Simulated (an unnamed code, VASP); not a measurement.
One calculation of N, two programs

Contents of INCAR:

```
ALGO = Normal ; EDIFF = 1E-6
ENCUT = 520 ; GGA = CA
ISIF = 2 ; ISMEAR = 0
LASPH = T ; LCHARG = F
LREAL = F ; LWAVE = F
NBANDS = 12 ; NELM = 60
PREC = Accurate ; SIGMA = 0.15
```

KPOINTS

```
k-points
0
Gamma
  15 15 8
```

File POSCAR:

```
N
1.0
    3.3386815177      0.0000000000      0.0000000000
   -1.6693407588      2.8913830094      0.0000000000
    0.0000000000      0.0000000000      5.6544000000
N
2
Direct
    0.3333333333      0.6666666667      0.2500000000
    0.6666666667      0.3333333333      0.7500000000
```

Input for the unnamed code:

```yaml
crystal:
  lattice:
    - [3.3386815177, 0.0, 0.0]
    - [-1.6693407588, 2.8913830094, 0.0]
    - [0.0, 0.0, 5.6544]
  atoms:
    - { symbol: "N", position: [0.3333333333, 0.6666666667, 0.25] }
    - { symbol: "N", position: [0.6666666667, 0.3333333333, 0.75] }
basis:
  ecutwfc: 420
kpoints:
  mp_grid: { grid: [15, 15, 8] }
hamiltonian:
  xc: lda
scf:
  occupations: { method: gaussian, width: 0.15 }
output:
  forces: true
  stress: true
  eigenvalues: true
```

Change from the starting cell: strain -0.080 along x and y, -0.040 along z, atoms carried along.

Alike in both runs: task single point; functional LDA; k mesh 15 × 15 × 8; occupations gaussian, width 0.15 eV; no spin polarisation.

|  | VASP | unnamed code |
| --- | --- | --- |
| version | VASP 6.6.1 | unnamed code |
| potentials or method | VASP PAW LDA potentials, release 64 (N) | scalar-relativistic, plane waves, PAW |
| plane-wave cutoff (eV) | 520 | 420 |
| valence electrons in the cell | 10 | 10 |

```csv
,VASP,unnamed code,unnamed code less VASP
gap on the k mesh at the Fermi level (eV),none,none,-
pressure (GPa),-13.1,-13.0,+0.11
"traceless stress, the component that is largest in VASP (GPa)",1.16,1.19,+0.027
```

LDA's correlation is that of Perdew and Zunger in VASP and of Perdew and Wang (1992) in the unnamed code. A gap of «none» marks a metal or a gap that the smearing closes.
